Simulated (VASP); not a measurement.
Set up this calculation in VASP 6.6.1, as the native input.

```
Task                   : relaxation of cell and atoms
Functional             : PBE
Potentials or basis    : VASP PAW PBE potentials, release 64 (Li_sv, Be)
Cutoff                 : 600 eV
k mesh                 : 20 × 20 × 20
Occupations            : gaussian, width 0.1 eV
Spin                   : no spin polarisation
Dipole correction      : no
Further INCAR settings : ALGO = Normal; EDIFF = 1e-06; IBRION = 2; EDIFFG = -0.01; NSW = 100; ISIF = 3
```

The structure of LiBe lies in POSCAR:

```
LiBe
1.0
    2.8518907393      0.0000000000      0.0000000000
    0.0000000000      2.8518907393      0.0000000000
    0.0000000000      0.0000000000      2.8518907393
Li Be
1 1
Direct
    0.0000000000      0.0000000000      0.0000000000
    0.5000000000      0.5000000000      0.5000000000
```

One way to write it, as run:

INCAR

```
PREC = Accurate
ENCUT = 600
EDIFF = 1E-6
ISMEAR = 0
SIGMA = 0.1
LREAL = F
LASPH = T
NELM = 60
ALGO = Normal
ISIF = 3
LWAVE = F
LCHARG = F
GGA = PE
IBRION = 2
NSW = 100
EDIFFG = -0.01
```

KPOINTS

```
regular mesh
0
Gamma
  20 20 20
```

Potentials or basis: VASP PAW PBE potentials, release 64 (Li_sv, Be).

Command:

```console
$ cat potpaw_PBE.64/Li_sv/POTCAR potpaw_PBE.64/Be/POTCAR > POTCAR
$ mpirun -np 1 vasp_std > vasp.out
```

It gave:

The relaxed volume is 11.16 Å³/atom, the relaxed cell is a = 2.815 Å, b = 2.815 Å, c = 2.815 Å, α = 90.00°, β = 90.00°, γ = 90.00° and the space group after relaxing (to 0.1 Å) is Pm-3m (No. 221). The energy gained by relaxing is 2.6 meV/atom and the ionic steps are 3. The pressure after relaxing is 0.0 GPa and the band gap on the k mesh is zero (an odd number of electrons rules out a gap without spin polarisation).

Caveat: the cutoff is under 1.25 times the usual one of these potentials, so pressure, stress and relaxed cells hold a basis-set (Pulay) error.

Run time: 46 s on 1 thread of Intel Xeon 8481C, on a shared host, peak memory 0.18 GiB.
